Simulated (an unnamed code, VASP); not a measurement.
# One calculation of Sc6As, two programs

```
Sc As
1.0
     3.20000    0.00000    0.00000
    -1.60000    2.77128    0.00000
     0.00000    0.00000   14.40000
Sc As
6 1
Direct
  0.33333 0.66667 0.42100
  0.66667 0.33333 0.57900
  0.33333 0.66667 0.10400
  0.66667 0.33333 0.89600
  0.33333 0.66667 0.73750
  0.66667 0.33333 0.26250
  0.00000 0.00000 0.00000
```

Alike in both runs: task relaxation of cell and atoms; functional PBE; k mesh 6 × 6 × 2; occupations gaussian, width 0.2 eV; no spin polarisation.

|  | VASP | unnamed code |
| --- | --- | --- |
| version | VASP 6.6.1 | unnamed code |
| potentials or method | VASP PAW PBE potentials, release 64 (Sc_sv, As) | scalar-relativistic, plane waves, PAW |
| plane-wave cutoff (eV) | 600 | 420 |
| valence electrons in the cell | 71 | 81 |

|  | VASP | unnamed code | unnamed code less VASP |
| --- | --- | --- | --- |
| gap on the k mesh at the Fermi level, each at its own relaxed structure (eV) | none | none | - |
| relaxed volume (Å³/atom) | 24.52 | 24.49 | -0.031 |
| relaxed length of the cell vector where the two differ most in proportion (Å) | 16.314 | 16.291 | -0.0230 |

A gap of «none» marks a metal or a gap that the smearing closes. VASP's potentials hold 71 valence electrons a cell and the unnamed code's 81, so a difference there can come from the potentials and not from the codes.

The k mesh is coarse, so the values compare programs but aren't converged. Noted on VASP's run: the volume moved by over 15 %.

Time and hardware:

- unnamed code: 48 s of wall time on 1 thread of an Intel Xeon at 2.7 GHz, started by `dft run input.yaml --threads 1 --pin off --max-ram 2560MiB --backend cpu --events-out ev --progress --plain --runs-dir out`.

Each time is that of a single run on a host shared with other jobs, which can slow it. The unnamed code's time covers its whole relaxation, of 7 steps. The unnamed code was a development build.
